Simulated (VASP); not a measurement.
Here is a VASP 6.6.1 calculation.

Contents of INCAR:

```
PREC     = Accurate       # precision mode
ENCUT    = 520            # plane-wave cutoff, eV
EDIFF    = 1E-6           # SCF threshold, eV
ISMEAR   = 0              # smearing method
SIGMA    = 0.1            # smearing width, eV
LREAL    = False          # projectors in reciprocal space
LASPH    = True           # aspherical terms in the spheres
NELM     = 120            # most SCF steps
ALGO     = Normal         # electronic algorithm
ISIF     = 2              # what is computed and relaxed
LWAVE    = False          # write WAVECAR
LCHARG   = True           # write CHGCAR
LDIPOL   = True         
IDIPOL   = 3            
DIPOL    = 0.5 0.5 0.294
GGA      = PE             # functional
LELF     = True           # ELF
LVHAR    = True         
LVACPOTAV= True         
NBANDS   = 7              # bands
GGA_COMPAT= False        
NELMDL   = -8
```

File KPOINTS:

```
Automatic mesh
0
Gamma
  30 30 1
```

Contents of POSCAR:

```
Be
1.0
    2.1313195000      0.0000000000      0.0000000000
   -1.0656597500      1.8457768306      0.0000000000
    0.0000000000      0.0000000000     23.8000000000
Be
1
Direct
    0.0000000000      0.0000000000      0.2941176471
```

Potentials or basis: VASP PAW PBE potentials, release 64 (Be).

Run with:

```console
$ cat potpaw_PBE.64/Be/POTCAR > POTCAR
$ mpirun -np 1 vasp_std > vasp.out
```

Task: Estimate the band gap on the k mesh.

Result: Zero (bands 1 and 2 overlap by 4.02 eV).

The PBE single point behind this took 47 s of wall time on one MPI rank of Intel Xeon 8481C. The host was shared, so the time is rough.
